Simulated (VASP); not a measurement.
**FrBr: single point with PBEsol**

FrBr:

```
Fr Br
1.0
     0.00000    3.66795    3.66795
     3.66795    0.00000    3.66795
     3.66795    3.66795    0.00000
Fr Br
1 1
Direct
  0.50000 0.50000 0.50000
  0.00000 0.00000 0.00000
```

```yaml
Program: VASP 6.6.1
Task: single point
Functional: PBEsol
Potentials_or_basis: VASP PAW PBE potentials, release 64 (Fr_sv, Br)
Cutoff: 500 eV
k_mesh: 4 × 4 × 4
Occupations: gaussian, width 0.05 eV
Spin: no spin polarisation
Dipole_correction: no
Further_INCAR_settings: ALGO = Normal; EDIFF = 1e-06; NBANDS = 15
```

```json
{
 "Pressure": "0.0 GPa",
 "Band gap on the k mesh": "3.80 eV (least direct gap 3.89 eV)"
}
```

Levels at points of the mesh, in eV from the valence-band top:
| k point | band 5 | band 6 | band 7 | band 8 | band 9 | band 10 | band 11 | band 12 |
| --- | --- | --- | --- | --- | --- | --- | --- | --- |
| (0.00, 0.00, 0.00) | -5.07 | -0.09 | -0.09 | -0.09 | 3.80 | 6.42 | 6.42 | 6.42 |
| (0.50, 0.00, 0.00) | -5.07 | -0.89 | -0.49 | -0.49 | 6.52 | 6.96 | 8.39 | 8.39 |
| (0.50, 0.50, 0.00) | -5.26 | -0.03 | -0.03 | 0.00 | 4.90 | 6.33 | 8.43 | 8.47 |

Wall time 10 s on 1 thread of Intel(R) Xeon(R) 6975P-C (Granite Rapids), on a shared host, peak memory 0.24 GiB.

Caveat: the PAW data sets were made with another functional, which shifts forces and pressure a little; spin-orbit coupling is left out, which moves the levels of the heavy elements. A k mesh can miss the band edges.
